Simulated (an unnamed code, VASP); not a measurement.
**TaNbN2 in VASP and in the unnamed code**

```xyz
4
Lattice="3.4768 0.0000 0.0000 -1.7384 3.0110 0.0000 0.0000 0.0000 5.3791" Properties=species:S:1:pos:R:3 pbc="T T T"
Ta    0.0000    0.0000    2.6895
Nb    0.0000    0.0000    0.0000
N     0.0000    2.0074    0.0000
N     1.7384    1.0037    0.0000
```

Alike in both runs: task relaxation of cell and atoms; functional PBE; k mesh 6 × 6 × 4; occupations gaussian, width 0.1 eV; no spin polarisation.

|  | VASP | unnamed code |
| --- | --- | --- |
| version | VASP 6.6.1 | unnamed code |
| potentials or method | VASP PAW PBE potentials, release 64 (Ta_pv, Nb_sv, N), cutoff 600 eV | scalar-relativistic, plane waves, PAW |
| valence electrons in the cell | 34 | 36 |

```tsv
	VASP	unnamed code	unnamed code less VASP
gap on the k mesh at the Fermi level, each at its own relaxed structure (eV)	none	none	-
relaxed volume (Å³/atom)	16.40	16.46	+0.055
relaxed cell length with the largest relative difference (Å)	5.685	5.701	+0.0160
```

A gap of «none» marks a metal or a gap that the smearing closes. VASP's potentials hold 34 valence electrons a cell and the unnamed code's 36, so a difference there can come from the potentials and not from the codes.

Neither program's run includes spin-orbit coupling. Noted on VASP's run: the volume moved by over 15 %.

Run times:

|  | VASP | unnamed code |
| --- | --- | --- |
| wall time | not given | 23 s |
| run on | 1 core | 1 thread |
| processor | Intel Xeon Platinum 8488C (Sapphire Rapids) | AMD EPYC (Zen 3) |
| launch command | `mpirun -np 1 vasp_std > vasp.out` | `dft run input.yaml --threads 1 --pin off --max-ram 2560MiB --backend cpu --events-out ev --progress --plain --runs-dir out` |

Each run was timed once on a shared host, so it is rough. The unnamed code's time covers its whole relaxation, of 7 steps. The unnamed code was a development build. These times show the scale of the cost.
